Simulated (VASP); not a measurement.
Input of a VASP 6.6.1 run:

INCAR

```
AGGAC = 1.0
AGGAX = 1.0
ALDAC = 0.0
ALDAX = 1.0
ALGO = Normal
EDIFF = 1E-7
EDIFFG = -0.01
ENCUT = 500
GGA = B5
GGA_COMPAT = F
IBRION = 2
ISIF = 3
ISMEAR = -1
LASPH = T
LCHARG = F
LMAXMIX = 6
LREAL = F
LWAVE = F
NELM = 200
NELMIN = 4
NSW = 80
PREC = Accurate
SIGMA = 0.1
```

KPOINTS

```
k-points
0
Gamma
  11 11 11
```

File POSCAR:

```
La
1.0
   -2.1069968026      2.1069968026      2.1069968026
    2.1069968026     -2.1069968026      2.1069968026
    2.1069968026      2.1069968026     -2.1069968026
La
1
Direct
    0.0000000000      0.0000000000      0.0000000000
```

Potentials or basis: VASP PAW PBE potentials, release 64 (La).

The run is started by

```console
$ cat potpaw_PBE.64/La/POTCAR > POTCAR
$ mpirun -np 1 vasp_std > vasp.out
```

What does it give for the space group after relaxing (to 0.1 Å)?

Im-3m (No. 229).

Predict the relaxed volume.

40.67 Å³/atom.

The path:
```
step  energy change (eV)  largest force (eV/Å)  pressure (GPa)  volume (Å³)
   1              0.0000                0.0000            2.35        37.42
   2             -0.0225                0.0000            0.12        40.47
   3             -0.0226                0.0000           -0.01        40.67
```

Caveat: the PAW data sets were made with another functional, which shifts forces and pressure a little.

The BLYP cell relaxation behind this took 8.9 min of wall time on one MPI rank of Intel Xeon 8481C. The host was shared with other jobs.
